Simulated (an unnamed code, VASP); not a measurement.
# Ga in VASP and in the unnamed code

INCAR

```
  ALGO = Fast
  EDIFF = 1E-6
  EDIFFG = -0.01
  ENCUT = 600
  GGA = PE
  IBRION = 2
  ISIF = 3
  ISMEAR = 0
  LASPH = T
  LCHARG = F
  LREAL = F
  LWAVE = F
  NELM = 60
  NSW = 100
  PREC = Accurate
  SIGMA = 0.1
```

File KPOINTS:

```
k-points
0
Gamma
  18 18 6
```

File POSCAR:

```
Ga
1.0
    2.9158646298      0.0000000000      0.0000000000
   -1.4579323149      2.5252128434      0.0000000000
    0.0000000000      0.0000000000      7.8230034361
Ga
3
Direct
    0.6666666667      0.3333333333      0.6761256503
    0.6666666667      0.3333333333      0.3238743497
    0.0000000000      0.0000000000      0.0000000000
```

Input for the unnamed code:

```yaml
crystal:
  lattice:
    - [2.9158646298, 0.0, 0.0]
    - [-1.4579323149, 2.5252128434, 0.0]
    - [0.0, 0.0, 7.8230034361]
  atoms:
    - { symbol: Ga, position: [0.6666666667, 0.3333333333, 0.6761256503] }
    - { symbol: Ga, position: [0.6666666667, 0.3333333333, 0.3238743497] }
    - { symbol: Ga, position: [0.0, 0.0, 0.0] }
basis:
  ecutwfc: 420
kpoints:
  mp_grid: { grid: [18, 18, 6] }
hamiltonian:
  xc: pbe
scf:
  occupations: { method: gaussian, width: 0.1 }
output:
  forces: true
  stress: true
  eigenvalues: true
  write_density: true
  write_potential: true
  elf: true
  volumetric_format: npy
relax:
  adjacent_minimum: "off"
  f_tol: 0.01
  max_steps: 80
  cell: { stress_tol: 0.05 }
```

Alike in both runs: task relaxation of cell and atoms; functional PBE; k mesh 18 × 18 × 6; occupations gaussian, width 0.1 eV; no spin polarisation.

|  | VASP | unnamed code |
| --- | --- | --- |
| version | VASP 6.6.1 | unnamed code |
| potentials or method | VASP PAW PBE potentials, release 64 (Ga_d) | scalar-relativistic, plane waves, PAW |
| plane-wave cutoff (eV) | 600 | 420 |
| valence electrons in the cell | 39 | 39 |

VASP gave:

```
gap on the k mesh at the Fermi level, each at its own relaxed structure (eV)  : none
relaxed volume (Å³/atom)                                                      : 19.22
relaxed length of the cell vector where the two differ most in proportion (Å) : 7.827
```

Problem. Estimate the unnamed code's values.

Solution. gap on the k mesh at the Fermi level, each at its own relaxed structure (eV): none; relaxed volume (Å³/atom): 19.22; relaxed length of the cell vector where the two differ most in proportion (Å): 7.829.

A gap of «none» marks a metal or a gap that the smearing closes.

Wall times: PBE cell relaxation in the unnamed code, 29 s on one thread of Intel Xeon Platinum 8559C (Emerald Rapids). The times give a sense of scale, and aren't a controlled comparison. The hosts were shared, so the times are rough. The unnamed code was a development build.
